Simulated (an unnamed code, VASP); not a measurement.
# SiNi in VASP and in the unnamed code

```xyz
16
Lattice="0.0000 3.3971 5.5985 5.1384 0.0000 5.5985 5.1384 3.3971 0.0000" Properties=species:S:1:pos:R:3 pbc="T T T"
Si    4.2181    2.5478    3.2798
Si    9.3566    5.9449    8.8783
Si    0.9203    0.8493    2.3187
Si    6.0587    4.2463    7.9172
Si    6.7874    2.5478    5.1179
Si    1.6489    2.5478    5.1179
Si    8.6279    4.2463    6.0791
Si    3.4895    4.2463    6.0791
Ni    2.6124    0.8493    3.8550
Ni    7.7508    4.2463    9.4535
Ni    2.5260    2.5478    1.7435
Ni    7.6644    5.9449    7.3420
Ni    5.1816    0.8493    4.5428
Ni    5.1816    4.2463    4.5428
Ni    5.0952    2.5478    6.6542
Ni    5.0952    5.9449    6.6542
```

Alike in both runs: task single point; functional LDA; k mesh 4 × 4 × 4; occupations methfessel-paxton of order 1, width 0.1 eV; no spin polarisation.

|  | VASP | unnamed code |
| --- | --- | --- |
| version | VASP 6.6.1 | unnamed code |
| potentials or method | VASP PAW LDA potentials, release 64 (Si, Ni) | plane-wave PAW DFT |
| plane-wave cutoff (eV) | 600 | 420 |
| valence electrons in the cell | 112 | 176 |

VASP gave:

| Property | Result |
| --- | --- |
| pressure (GPa) | -10.3 |
| traceless stress, the component that is largest in VASP (GPa) | -0.24 |
| rms of the force components (eV/Å) | 0.068 |

Estimate the unnamed code's values.

pressure (GPa): -10.5; traceless stress, the component that is largest in VASP (GPa): -0.11; rms of the force components (eV/Å): 0.072.

The unnamed code warns that its potentials were made for another functional, while VASP's fit it. LDA's correlation is that of Perdew and Zunger in VASP and of Perdew and Wang (1992) in the unnamed code. Atom by atom the forces differ by 0.007 eV/Å (rms over components). VASP's potentials hold 112 valence electrons a cell and the unnamed code's 176, so a difference there can come from the potentials and not from the codes.

Run times:

- unnamed code: 4.3 s of wall time on 4 threads of an Intel Xeon Platinum 8488C (Sapphire Rapids), started by `dft run input.yaml --threads 4 --pin off --max-ram 9420MiB --backend cpu --events-out ev --progress --plain --runs-dir out`.

Each run was timed once on a host shared with other jobs, which can slow it. A time includes anything else that the run computed. The unnamed code was a development build.
